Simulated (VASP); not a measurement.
Input of a VASP 6.6.1 run:

Contents of INCAR:

```
SYSTEM = Mg3O2
  PREC = Accurate
  ENCUT = 600
  EDIFF = 1E-6
  ISMEAR = 0
  SIGMA = 0.2
  LREAL = .FALSE.
  LASPH = .TRUE.
  NELM = 120
  ALGO = Normal
  ISIF = 2
  LWAVE = .FALSE.
  LCHARG = .FALSE.
  GGA = PE
  NBANDS = 17
  GGA_COMPAT = .FALSE.
```

KPOINTS

```
regular mesh
0
G
  5 5 4
  0 0 0
```

Contents of POSCAR:

```
Mg3O2
1.0
    3.9150113201     -0.0000000029      0.0000000000
   -1.9575056575      3.3904992607      0.0000000000
    0.0000000000      0.0000000000      4.6963963879
Mg O
3 2
Direct
    0.6666666667      0.3333333333      0.3279046218
    0.3333333333      0.6666666667      0.6720953782
    0.0000000000      0.0000000000      0.0000000000
    0.6666666667      0.3333333333      0.8223085594
    0.3333333333      0.6666666667      0.1776914406
```

Potentials or basis: VASP PAW PBE potentials, release 64 (Mg, O).

Command:

```console
$ cat potpaw_PBE.64/Mg/POTCAR potpaw_PBE.64/O/POTCAR > POTCAR
$ mpirun -np 1 vasp_std > vasp.out
```

Task: What does it give for the band gap on the k mesh?

Result: Zero (bands 9 and 10 overlap by 0.75 eV).

Task: Estimate the largest force.

Result: 0.052 eV/Å.

Task: Predict the pressure.

Result: -0.4 GPa.

Stress tensor (GPa, compression positive):
```
 0.01  0.00  0.00
 0.00  0.01  0.00
 0.00  0.00 -1.25
```

Caveat: the k points lie up to 0.37 Å⁻¹ apart, too coarse for converged energies and pressures of a metal; semilocal functionals underestimate gaps, and a narrow one can read as zero.

The PBE single point behind this (5 atoms in its input) took 24 s (wall time) on one MPI rank of Intel Xeon (Emerald Rapids). The host was shared with other jobs.
